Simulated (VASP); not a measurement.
In2Au, 3 atoms in the cell. It takes space group Fm-3m (No. 225, cubic). Conventional cell: a = 6.502 Å, b = 6.502 Å, c = 6.502 Å, α = 90.00°, β = 90.00°, γ = 90.00°. In (site symmetry -43m) has 4 Au at 2.82 Å and 6 In at 3.25 Å within 3.7 Å. Within 3.7 Å of Au (site symmetry m-3m) lie 8 In at 2.82 Å. 

- Program: VASP 6.6.1
- Task: single point
- Functional: PBEsol
- Potentials or basis: VASP PAW PBE potentials, release 64 (In_d, Au)
- Cutoff: 500 eV
- k mesh: 10 × 10 × 10
- Occupations: gaussian, width 0.05 eV
- Spin: no spin polarisation
- Dipole correction: no
- Further INCAR settings: ALGO = Normal; EDIFF = 1e-06; NBANDS = 26

Potentials or basis: VASP PAW PBE potentials, release 64 (In_d, Au).

The run is started by

```sh
$ cat potpaw_PBE.64/In_d/POTCAR potpaw_PBE.64/Au/POTCAR > POTCAR
$ mpirun -np 1 vasp_std > vasp.out
```

Hardware: 1 thread of Intel Xeon 8481C, on a shared host.

Estimate the wall time of this run.

Wall time 120 s on 1 thread of Intel Xeon 8481C (shared host), peak memory 0.24 GiB. Counts: scf iterations 13, k points 47.
